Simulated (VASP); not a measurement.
Input of a VASP 6.6.1 run:

Contents of INCAR:

```
SYSTEM = SiO2
  ALGO = Normal
  EDIFF = 1E-6
  EDIFFG = -0.02
  ENCUT = 520
  GGA = PE
  IBRION = 2
  ISIF = 2
  ISMEAR = -1
  KPAR = 4
  LASPH = .TRUE.
  LCHARG = .FALSE.
  LREAL = Auto
  LWAVE = .FALSE.
  NELM = 80
  NSW = 80
  PREC = Accurate
  SIGMA = 0.01
```

KPOINTS

```
k-points
0
G
  4 4 4
  0 0 0
```

POSCAR

```
SiO2
1.0
    7.0817519600      0.0000000000      0.0000000000
    0.0000000000      7.0817519600      0.0000000000
    0.0000000000      0.0000000000      7.0817519600
Si O
8 16
Direct
    0.9779763900      0.5220236100      0.4779763900
    0.5220236100      0.4779763900      0.9779763900
    0.4779763900      0.9779763900      0.5220236100
    0.0220236100      0.0220236100      0.0220236100
    0.7167572800      0.7832427200      0.2167572800
    0.7832427200      0.2167572800      0.7167572800
    0.2167572800      0.7167572800      0.7832427200
    0.2832427200      0.2832427200      0.2832427200
    0.8608409200      0.3364575500      0.5393592500
    0.3608409200      0.1635424500      0.4606407500
    0.1391590800      0.8364575500      0.9606407500
    0.1635424500      0.4606407500      0.3608409200
    0.9606407500      0.1391590800      0.8364575500
    0.4606407500      0.3608409200      0.1635424500
    0.3364575500      0.5393592500      0.8608409200
    0.5393592500      0.8608409200      0.3364575500
    0.1524427700      0.1524427700      0.1524427700
    0.3475572300      0.8475572300      0.6524427700
    0.6524427700      0.3475572300      0.8475572300
    0.8475572300      0.6524427700      0.3475572300
    0.6391590800      0.6635424500      0.0393592500
    0.0393592500      0.6391590800      0.6635424500
    0.6635424500      0.0393592500      0.6391590800
    0.8364575500      0.9606407500      0.1391590800
```

Potentials or basis: VASP PAW PBE potentials, release 64 (Si, O).

The run is started by

```console
$ cat potpaw_PBE.64/Si/POTCAR potpaw_PBE.64/O/POTCAR > POTCAR
$ mpirun -np 4 vasp_std > vasp.out
```

Task: Estimate the energy gained by relaxing.

Result: 3.6 meV/atom.

Task: Predict the band gap on the k mesh.

Result: 5.74 eV (least direct gap 5.75 eV).

Forces on the atoms (eV/Å):
```
Si   0.002 -0.002  0.002
Si  -0.002  0.002  0.002
Si   0.002  0.002 -0.002
Si  -0.002 -0.002 -0.002
Si   0.003 -0.003  0.003
Si  -0.003  0.003  0.003
Si   0.003  0.003 -0.003
Si  -0.003 -0.003 -0.003
O    0.015 -0.008  0.009
O    0.015  0.008 -0.009
O   -0.015 -0.008 -0.009
O    0.008 -0.009  0.015
O   -0.009 -0.015 -0.008
O   -0.009  0.015  0.008
O   -0.008  0.009  0.015
O    0.009  0.015 -0.008
O   -0.002 -0.002 -0.002
O    0.002  0.002 -0.002
O   -0.002  0.002  0.002
O    0.002 -0.002  0.002
O   -0.015  0.008  0.009
O    0.009 -0.015  0.008
O    0.008  0.009 -0.015
O   -0.008 -0.009 -0.015
```

A k mesh can miss the band edges.

Run time: the PBE relaxation behind this (24 atoms in its input) took 17 min of wall time on 4 MPI ranks of Intel Xeon Platinum 8488C (Sapphire Rapids). The host was shared with other jobs, which can slow a run.
